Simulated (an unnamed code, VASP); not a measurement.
**TiC2S2N2 in VASP and in the unnamed code**

```
CELL_PARAMETERS angstrom
0.00000 3.64997 0.00000
5.29863 -1.82498 0.00000
1.86996 0.00000 -5.92749
ATOMIC_POSITIONS crystal
Ti 0.00000 0.00000 0.00000
N 0.86750 0.73500 0.83010
N 0.13250 0.26500 0.16990
C 0.76330 0.52660 0.79140
C 0.23670 0.47340 0.20860
S 0.62220 0.24440 0.74570
S 0.37780 0.75560 0.25430
```

Alike in both runs: task single point; functional PBE; k mesh 5 × 5 × 3; occupations gaussian, width 0.1257 eV; no spin polarisation.

```csv
,VASP,unnamed code
version,VASP 6.6.1,unnamed code
potentials or method,"VASP PAW PBE potentials, release 64 (Ti_sv, N, C, S)",PAW plane waves
plane-wave cutoff (eV),520,420
valence electrons in the cell,42,42
```

```tsv
	VASP	unnamed code	unnamed code less VASP
gap on the k mesh at the Fermi level (eV)	none	none	-
pressure (GPa)	4.2	4.3	+0.15
traceless stress, the component that is largest in VASP (GPa)	-3.08	-3.15	-0.071
rms of the force components (eV/Å)	0.846	0.997	+0.1507
```

Atom by atom the forces differ by 0.159 eV/Å (rms over components). A gap of «none» marks a metal or a gap that the smearing closes. With one functional, cell and mesh, what is left measures potentials, basis and numerics.

The k mesh is coarse, so the values compare programs but aren't converged. Noted on VASP's run: the standard files for N, O and F lose accuracy on very short bonds.

Cost of the runs:

- unnamed code: 2 s of wall time on 1 thread of an AMD EPYC 9R45 (Zen 5), started by `dft run input.yaml --threads 1 --pin off --max-ram 2560MiB --backend cpu --events-out ev --progress --plain --runs-dir out`.

Each time is that of a single run on a shared host, so it is rough. A run may also have computed things that aren't shown. The unnamed code was a development build.
